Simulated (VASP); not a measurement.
# Al3C2 (P-3m1) in VASP: settings compared, part 2 of 2

VASP 6.6.1. The steps go on from the part before.

### Step 4. Single point, PBE, collinear spin

This run uses another cell than the first one, of 13.30 Å³/atom.

Input file INCAR:

```
  PREC = Accurate
  ENCUT = 600
  EDIFF = 1E-6
  ISMEAR = 0
  SIGMA = 0.1
  LREAL = False
  LASPH = True
  NELM = 200
  ALGO = Normal
  ISIF = 2
  LWAVE = False
  LCHARG = False
  ISPIN = 2
  MAGMOM = 0 0 0 1 1
  LORBIT = 11
  GGA = PE
  NBANDS = 20
  GGA_COMPAT = False
```

Input file KPOINTS:

```
Automatic mesh
0
Gamma
  6 6 4
```

Input file POSCAR:

```
Al3C2
1.0
    3.9911090600      0.0000000000      0.0000000000
   -1.9955545300      3.4564018400      0.0000000000
    0.0000000000      0.0000000000      4.8188943600
Al C
3 2
Direct
    0.0000000000      0.0000000000      0.0000000000
    0.3333333300      0.6666666700      0.6250000000
    0.6666666700      0.3333333300      0.3750000000
    0.3333333300      0.6666666700      0.1380000000
    0.6666666700      0.3333333300      0.8620000000
```

Potentials or basis: VASP PAW PBE potentials, release 64 (Al, C).

Started as:

```sh
$ cat potpaw_PBE.64/Al/POTCAR potpaw_PBE.64/C/POTCAR > POTCAR
$ mpirun -np 1 vasp_std > vasp.out
```

OUTCAR:

```text
PREC = Accurate
   ENCUT = 600
   EDIFF = 1E-6
   ISMEAR = 0
   LREAL = False
   LASPH = True
   NELM = 200
   ISIF = 2
   ISPIN = 2
   LORBIT = 11
   GGA = PE

 ion  position               nearest neighbor table
   1  0.000  0.000  0.000-   4 2.40   5 2.40   5 2.40   4 2.40   5 2.40   4 2.40   2 2.93   3 2.93
                             2 2.93   3 2.93   3 2.93   2 2.93
   2  0.333  0.667  0.625-   4 2.35   4 2.47   5 2.57   5 2.57   5 2.57   3 2.60   3 2.60   3 2.60
                             1 2.93   1 2.93   1 2.93
   3  0.667  0.333  0.375-   5 2.35   5 2.47   4 2.57   4 2.57   4 2.57   2 2.60   2 2.60   2 2.60
                             1 2.93   1 2.93   1 2.93
   4  0.333  0.667  0.138-   2 2.35   1 2.40   1 2.40   1 2.40   2 2.47   3 2.57   3 2.57   3 2.57

   5  0.667  0.333  0.862-   3 2.35   1 2.40   1 2.40   1 2.40   3 2.47   2 2.57   2 2.57   2 2.57

  LATTYP: Found a hexagonal cell.
 ALAT       =     3.9911090600
 C/A-ratio  =     1.2074073365

[... 1320 lines left out ...]
  Direction    XX          YY          ZZ          XY          YZ          ZX
  --------------------------------------------------------------------------------------
  -------------------------------------------------------------------------------------
  Total       -4.5071294     -4.5071294     -6.4732212     -0.0000000      0.0000000      0.0000000
  in kB     -108.6288985   -108.6288988   -156.0148018     -0.0000000      0.0000000      0.0000000
  external PRESSURE =    -124.4241997 kB  Pullay stress =       0.0000000 kB

 VOLUME and BASIS-vectors are now :
 -----------------------------------------------------------------------------
  energy-cutoff  :      600.00
  volume of cell :       66.48
      direct lattice vectors                 reciprocal lattice vectors
     3.991109060  0.000000000  0.000000000     0.250556922  0.144659106  0.000000000
    -1.995554530  3.456401840  0.000000000     0.000000000  0.289318212  0.000000000
     0.000000000  0.000000000  4.818894360     0.000000000  0.000000000  0.207516481

 POSITION                                       TOTAL-FORCE (eV/Angst)
 -----------------------------------------------------------------------------------
      0.00000      0.00000      0.00000        -0.000000      0.000000      0.000000
     -0.00000      2.30427      3.01181        -0.000000      0.000000      1.492166
      1.99555      1.15213      1.80709        -0.000000     -0.000000     -1.492166
     -0.00000      2.30427      0.66501         0.000000      0.000000      2.291371
      1.99555      1.15213      4.15389        -0.000000      0.000000     -2.291371
 -----------------------------------------------------------------------------------
    total drift:                               -0.000000      0.000000     -0.000000

  FREE ENERGIE OF THE ION-ELECTRON SYSTEM (eV)
  ---------------------------------------------------
  free  energy   TOTEN  =       -23.8131048887 eV

  energy  without entropy=      -23.8047898157  energy(sigma->0) =      -23.80894735

 total charge

# of ion       s       p       d       tot
------------------------------------------
    1        0.388   0.289   0.000   0.677
    2        0.426   0.303   0.000   0.729
    3        0.426   0.303   0.000   0.729
    4        0.949   1.223   0.000   2.172
    5        0.949   1.223   0.000   2.172
--------------------------------------------------
tot          3.136   3.343   0.000   6.479

 magnetization (x)

# of ion       s       p       d       tot
------------------------------------------
    1        0.000   0.000   0.000   0.000
    2       -0.000  -0.000   0.000  -0.000
    3       -0.000  -0.000   0.000  -0.000
    4       -0.000   0.000   0.000   0.000
    5       -0.000   0.000   0.000   0.000
--------------------------------------------------
tot         -0.000   0.000   0.000   0.000
```

OSZICAR:

```text
N       E                     dE             d eps       ncg     rms          rms(c)
DAV:   1     0.291378075798E+02    0.29138E+02   -0.68207E+03  1920   0.763E+02
DAV:   2    -0.217056686615E+02   -0.50843E+02   -0.45906E+02  2488   0.129E+02
DAV:   3    -0.251559192198E+02   -0.34503E+01   -0.33730E+01  2460   0.282E+01
DAV:   4    -0.251937239912E+02   -0.37805E-01   -0.37765E-01  2312   0.342E+00
DAV:   5    -0.251942209695E+02   -0.49698E-03   -0.49696E-03  2408   0.423E-01    0.751E+00
DAV:   6    -0.239018427160E+02    0.12924E+01   -0.44392E+00  2416   0.111E+01    0.279E+00
DAV:   7    -0.238439428599E+02    0.57900E-01   -0.65965E-01  2144   0.414E+00    0.165E+00
DAV:   8    -0.238188658152E+02    0.25077E-01   -0.92778E-02  2248   0.150E+00    0.517E-01
DAV:   9    -0.238125856390E+02    0.62802E-02   -0.59526E-03  2272   0.478E-01    0.267E-01
DAV:  10    -0.238130625858E+02   -0.47695E-03   -0.80221E-04  2268   0.162E-01    0.162E-01
DAV:  11    -0.238130927333E+02   -0.30147E-04   -0.11132E-04  2332   0.602E-02    0.686E-02
DAV:  12    -0.238131011091E+02   -0.83759E-05   -0.45590E-05  2308   0.379E-02    0.221E-02
DAV:  13    -0.238131045507E+02   -0.34416E-05   -0.49891E-06  2208   0.144E-02    0.550E-03
DAV:  14    -0.238131048887E+02   -0.33801E-06   -0.58055E-07  1372   0.446E-03
   1 F= -.23813105E+02 E0= -.23808947E+02  d E =-.831507E-02  mag=    -0.0000
```

Wall time 43 s (1 thread of Intel Xeon (Emerald Rapids), shared host); peak memory 0.24 GiB.

What came out:

```yaml
Free_energy: -23.8131 eV
Pressure: -12.4 GPa
Largest_force: 2.291 eV/Å
Net_moment: 0.00 μB per cell
Valence_electrons_inside_the_program's_atomic_spheres: Al 0.68, 0.73 (each value once); C 2.17
```

Forces in eV/Å, atoms in the order of the input:
```
Al   0.000  0.000  0.000
Al   0.000  0.000  1.492
Al   0.000  0.000 -1.492
C    0.000  0.000  2.291
C    0.000  0.000 -2.291
```

Caveat: the cell stands under tension; forces of over 1 eV/Å act on the atoms, so gaps and moduli don't describe the material at rest.

### Step 5. The runs side by side

| level | spin | cell | k mesh | gap on the mesh (eV) | pressure (GPa) | moment (μB) | largest force (eV/Å) |
| --- | --- | --- | --- | --- | --- | --- | --- |
| PBE | collinear | a = 3.139, b = 3.139, c = 6.802 Å, angles 90.0, 90.0, 120.0°, 5 atoms, atomic positions A | 6 × 6 × 4 | none | 0.0 | 0.00 | 0.02 |
| RPBE | off | a = 3.138, b = 3.138, c = 6.833 Å, angles 90.0, 90.0, 120.0°, 5 atoms, atomic positions B | 12 × 12 × 6 | none | 2.3 | - | 0.11 |
| PBE | collinear | a = 3.991, b = 3.991, c = 4.819 Å, angles 90.0, 90.0, 120.0°, 5 atoms, atomic positions C | 6 × 6 × 4 | none | -12.4 | 0.00 | 2.29 |

Alike in all rows: task single point; potentials or basis VASP PAW PBE potentials, release 64 (Al, C); cutoff (eV) 600; smearing gaussian 0.1 eV.

Caveats: some runs use coarse meshes; the PAW data sets were made with another functional, which shifts forces and pressure a little (at least some runs); the cell stands under tension (at least some runs); forces of over 1 eV/Å act on the atoms, so gaps and moduli don't describe the material at rest (at least some runs).

Total energies depend on the potentials used, so only differences within one code and one set of settings carry meaning.
